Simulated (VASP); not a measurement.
# SnO2 (P1) in VASP: single point with r2SCAN

Aim: the single point of SnO2 with r2SCAN.

Program: VASP 6.6.1. These are calculated values, not measurements. Logs are shortened: lines on timing, memory, paths and dates and some standing lists are left out, and cuts for length are marked.

## 1. The cell of the first run

The typed cell holds 6 atoms: a = 4.760 Å, b = 4.760 Å, c = 3.201 Å, α = 90.00°, β = 90.00°, γ = 90.00°.

## 2. Single point, r2SCAN (atom 1 (Sn) moved by (-0.200, -0.200) A along x and z)

The input, POSCAR:

```
SnO2
1.0
    4.7602164758      0.0000000000      0.0000000000
    0.0000000000      4.7602164758      0.0000000000
    0.0000000000      0.0000000000      3.2005650987
Sn O
2 4
Direct
   -0.0420148960      0.0000000000     -0.0624889649
    0.5000000000      0.5000000000      0.5000000000
    0.3058934984      0.3058934984      0.0000000000
    0.1941065016      0.8058934984      0.5000000000
    0.6941065016      0.6941065016      0.0000000000
    0.8058934984      0.1941065016      0.5000000000
```

The input, INCAR.step1:

```
ALGO     = Normal         # electronic algorithm
EDIFF    = 1E-4           # SCF threshold, eV
ENCUT    = 520            # plane-wave cutoff, eV
GGA      = PE             # functional
ISMEAR   = 0              # smearing method
LASPH    = True           # aspherical terms in the spheres
LCHARG   = False          # write CHGCAR
LREAL    = False          # projectors in reciprocal space
LWAVE    = True           # write WAVECAR
NBANDS   = 35             # bands
NELM     = 80             # most SCF steps
PREC     = Accurate       # precision mode
SIGMA    = 0.05           # smearing width, eV
```

The input, INCAR.step2:

```
ALGO     = Normal         # electronic algorithm
EDIFF    = 1E-7           # SCF threshold, eV
ENCUT    = 520            # plane-wave cutoff, eV
ISIF     = 2              # what is computed and relaxed
ISMEAR   = 0              # smearing method
ISTART   = 1            
LASPH    = True           # aspherical terms in the spheres
LCHARG   = True           # write CHGCAR
LELF     = True           # ELF
LMIXTAU  = True         
LREAL    = False          # projectors in reciprocal space
LVHAR    = True         
LWAVE    = False          # write WAVECAR
METAGGA  = R2SCAN         # meta-GGA
NBANDS   = 35             # bands
NELM     = 80             # most SCF steps
PREC     = Accurate       # precision mode
SIGMA    = 0.05           # smearing width, eV
```

The input, KPOINTS:

```
k-points
0
Gamma
  6 6 8
```

Potentials or basis: VASP PAW PBE potentials, release 64 (Sn_d, O).

Launch:

```
$ cat potpaw_PBE.64/Sn_d/POTCAR potpaw_PBE.64/O/POTCAR > POTCAR
$ cp INCAR.step1 INCAR
$ mpirun -np 1 vasp_std > vasp.out
$ cp INCAR.step2 INCAR
$ mpirun -np 1 vasp_std > vasp.out
```

OUTCAR:

```text
EDIFF = 1E-7
   ENCUT = 520
   ISIF = 2
   ISMEAR = 0
   ISTART = 1
   LASPH = True
   LREAL = False
   METAGGA = R2SCAN
   NELM = 80
   PREC = Accurate

 ion  position               nearest neighbor table
   1  0.958  0.000  0.938-   6 1.83   5 1.93   4 2.02   6 2.15   3 2.21   4 2.31   2 3.52   2 3.52
                             2 3.70   2 3.70
   2  0.500  0.500  0.500-   4 2.06   6 2.06   5 2.07   3 2.07   3 2.07   5 2.07   1 3.52   1 3.52
                             1 3.70   1 3.70
   3  0.306  0.306  0.000-   2 2.07   2 2.07   1 2.21
   4  0.194  0.806  0.500-   1 2.02   2 2.06   1 2.31
   5  0.694  0.694  0.000-   1 1.93   2 2.07   2 2.07
   6  0.806  0.194  0.500-   1 1.83   2 2.06   1 2.15

  LATTYP: Found a simple tetragonal cell.
 ALAT       =     4.7602164758
 C/A-ratio  =     0.6723570483

  Lattice vectors:

 A1 = (   4.7602164758,   0.0000000000,   0.0000000000)
 A2 = (   0.0000000000,   4.7602164758,   0.0000000000)
 A3 = (   0.0000000000,   0.0000000000,   3.2005650987)

Analysis of symmetry for initial positions (statically):
=====================================================================
 Subroutine PRICEL returns:
 Original cell was already a primitive cell.

 Routine SETGRP: Setting up the symmetry group for a
 simple tetragonal supercell.

 Subroutine GETGRP returns: Found  1 space group operations
 (whereof  1 operations were pure point group operations)
 out of a pool of 16 trial point group operations.

The static configuration has the point symmetry C_1 .

Analysis of symmetry for dynamics (positions and initial velocities):
=====================================================================
 Subroutine PRICEL returns:
 Original cell was already a primitive cell.

 Routine SETGRP: Setting up the symmetry group for a
 simple tetragonal supercell.

 Subroutine GETGRP returns: Found  1 space group operations
 (whereof  1 operations were pure point group operations)
 out of a pool of 16 trial point group operations.

The dynamic configuration has the point symmetry C_1 .

 Subroutine INISYM returns: Found  1 space group operations
 (whereof  1 operations are pure point group operations),
 and found     1 'primitive' translations

[... 96 lines left out ...]
   ISPIN  =      1    spin polarized calculation?
   LNONCOLLINEAR =      F non collinear calculations
   LSORBIT =      F    spin-orbit coupling
   LASPH  =      T    aspherical Exc in radial PAW
   ENCUT  =  520.0 eV  38.22 Ry    6.18 a.u.   8.85  8.85  5.95*2*pi/ulx,y,z
   NELM   =     80;   NELMIN=  2; NELMDL=  0     # of ELM steps
   EDIFF  = 0.1E-06   stopping-criterion for ELM
   LREAL  =      F    real-space projection
   EDIFFG = 0.1E-05   stopping-criterion for IOM
   NSW    =      0    number of steps for IOM
   IBRION =     -1    ionic relax: 0-MD 1-quasi-New 2-CG
   NFREE  =      0    steps in history (QN), initial steepest desc. (CG)
   ISIF   =      2    stress and relaxation
   ISYM   =      2    0-nonsym 1-usesym 2-fastsym
   POTIM  = 0.5000    time-step for ionic-motion
   TEBEG  =    0.0;   TEEND  =   0.0 temperature during run
   PSTRESS=    0.0 pullay stress
   NELECT =      52.0000    total number of electrons
   NUPDOWN=      -1.0000    fix difference up-down
   EMIN   =  10.00;   EMAX   =-10.00  energy-range for DOS
   EFERMI =   0.00;   METHOD = LEGACY
   ISMEAR =     0;   SIGMA  =   0.05  broadening in eV -4-tet -1-fermi 0-gaus
   EFERMI_NEDOS =   21; number of points for ismear=-14 and -15
   IALGO  =     38    algorithm
   IMIX   =      4    mixing-type and parameters
     AMIX     =   0.40;   BMIX     =  1.00
     AMIX_MAG =   1.60;   BMIX_MAG =  1.00
  volume/ion in A,a.u.               =      12.09        81.57
  Fermi-wavevector in a.u.,A,eV,Ry     =   1.465264  2.768948 29.211695  2.146999
  Thomas-Fermi vector in A             =   2.581142
   LORBIT       =      0    0 simple, 1 ext, 2 COOP (PROOUT), +10 PAW based schemes
   METAGGA = R2SCAN    functional components
   LHFCALC =     F    Hartree Fock is set to
   AEXX    =    0.0000 exact exchange contribution
   IVDW    =     0    specifies the selected vdW correction
   LEPSILON=     F    determine dielectric tensor
   LRPA    =     F    only Hartree local field effects (RPA)
 non-spin polarized calculation
 Gauss-broadening in eV      SIGMA  =   0.05
  energy-cutoff  :      520.00
  volume of cell :       72.52
 maximum number of plane-waves:      1992
   NGX = 17   NGY = 17   NGZ = 11

 number of electron      52.0000002 magnetization

 Free energy of the ion-electron system (eV)
  ---------------------------------------------------
  ext. energy  EPLUGINS =         0.00000000
  ---------------------------------------------------
  free energy    TOTEN  =       -83.65972647 eV

  energy without entropy =      -83.65972647  energy(sigma->0) =      -83.65972647

 E-fermi :   6.1251     XC(G=0): -11.9580

 val. band max:        5.8413824551   @ k =   0.0000   0.0000   0.0000
 cond. band min:       7.2679142012   @ k =   0.0000   0.0000   0.0000
 fundamental gap:      1.4265317460
 Fermi energy:         6.1250989380

 k-point     1 :       0.0000    0.0000    0.0000
  band No.  band energies     occupation
      1     -16.4927      2.00000
      2     -15.6440      2.00000
      3     -15.1970      2.00000
      4     -15.0223      2.00000
      5     -14.9875      2.00000
      6     -14.9746      2.00000
[... 901 lines left out ...]
     34      18.4746      0.00000
     35      18.8252      0.00000

 [... further k-points ...]
[... 5 lines left out ...]
  --------------------------------------------------------------------------------------
  -------------------------------------------------------------------------------------
  Total        1.4138156      3.8248397      4.3519134     -0.3030534     -3.1248688      1.6043176
  in kB       31.2336897     84.4974782     96.1414692     -6.6949862    -69.0338821     35.4422147
  external PRESSURE =      70.6242124 kB  Pullay stress =       0.0000000 kB

 VOLUME and BASIS-vectors are now :
 -----------------------------------------------------------------------------
  energy-cutoff  :      520.00
  volume of cell :       72.52
      direct lattice vectors                 reciprocal lattice vectors
     4.760216476  0.000000000  0.000000000     0.210074480  0.000000000  0.000000000
     0.000000000  4.760216476  0.000000000     0.000000000  0.210074480  0.000000000
     0.000000000  0.000000000  3.200565099     0.000000000  0.000000000  0.312444824

 POSITION                                       TOTAL-FORCE (eV/Angst)
 -----------------------------------------------------------------------------------
      4.56022      0.00000      3.00057         5.341153     -0.887162      4.888588
      2.38011      2.38011      1.60028        -1.905274     -0.018209     -0.067964
      1.45612      1.45612      0.00000        -0.244421     -0.431844     -0.139944
      0.92399      3.83623      1.60028        -0.433669      0.219391     -0.922405
      3.30410      3.30410      0.00000        -0.818363     -1.084594      0.091569
      3.83623      0.92399      1.60028        -1.939426      2.202418     -3.849844
 -----------------------------------------------------------------------------------
    total drift:                               -0.000524      0.000581     -0.001287

  FREE ENERGIE OF THE ION-ELECTRON SYSTEM (eV)
  ---------------------------------------------------
  free  energy   TOTEN  =       -83.6597264725 eV

  energy  without entropy=      -83.6597264725  energy(sigma->0) =      -83.65972647
```

Run time: 14 min. Hardware: 1 thread of AMD EPYC 9R45 (Zen 5), shared host; peak memory 0.36 GiB.

Results:

```
Free energy            : -83.6597 eV
Pressure               : 7.1 GPa
Largest force          : 7.295 eV/Å
Band gap on the k mesh : 1.43 eV
```

Forces in eV/Å, atoms in the order of the input:
```
Sn   5.341 -0.887  4.889
Sn  -1.905 -0.018 -0.068
O   -0.244 -0.432 -0.140
O   -0.434  0.219 -0.922
O   -0.818 -1.085  0.092
O   -1.939  2.202 -3.850
```

Levels at points of the mesh, in eV from the valence-band top:
```tsv
k point	band 22	band 23	band 24	band 25	band 26	band 27	band 28	band 29	band 30	band 31
(0.00, 0.00, 0.00)	-1.45	-1.29	-1.03	-0.97	0.00	1.43	5.99	6.74	7.21	10.62
(0.50, 0.00, 0.00)	-2.04	-1.66	-1.58	-0.90	-0.28	4.47	4.72	7.31	7.80	11.33
(0.00, 0.50, 0.00)	-2.12	-1.37	-1.08	-0.91	-0.72	4.46	4.66	7.41	7.74	11.37
(0.50, 0.50, 0.00)	-2.38	-1.47	-1.20	-1.06	-1.00	4.86	5.11	7.85	8.10	11.60
(0.00, 0.00, 0.50)	-2.66	-2.47	-2.24	-1.22	-1.11	6.37	6.56	9.78	10.09	11.22
(0.50, 0.00, 0.50)	-2.18	-1.25	-1.20	-0.89	-0.82	6.63	6.79	8.51	8.63	11.48
(0.00, 0.50, 0.50)	-2.16	-1.51	-1.48	-0.68	-0.59	6.62	6.78	8.52	8.62	11.12
(0.50, 0.50, 0.50)	-2.19	-1.83	-1.51	-0.73	-0.61	5.14	5.24	9.24	9.34	11.15
```

Caveat: the cell differs from its parent crystal (atom 1 (Sn) moved by (-0.200, -0.200) A along x and z); the stress differs along the axes, from 3 to 10 GPa; the PAW data sets were made with another functional, which shifts forces and pressure a little; spin-orbit coupling is left out, which moves the levels of the heavy elements.
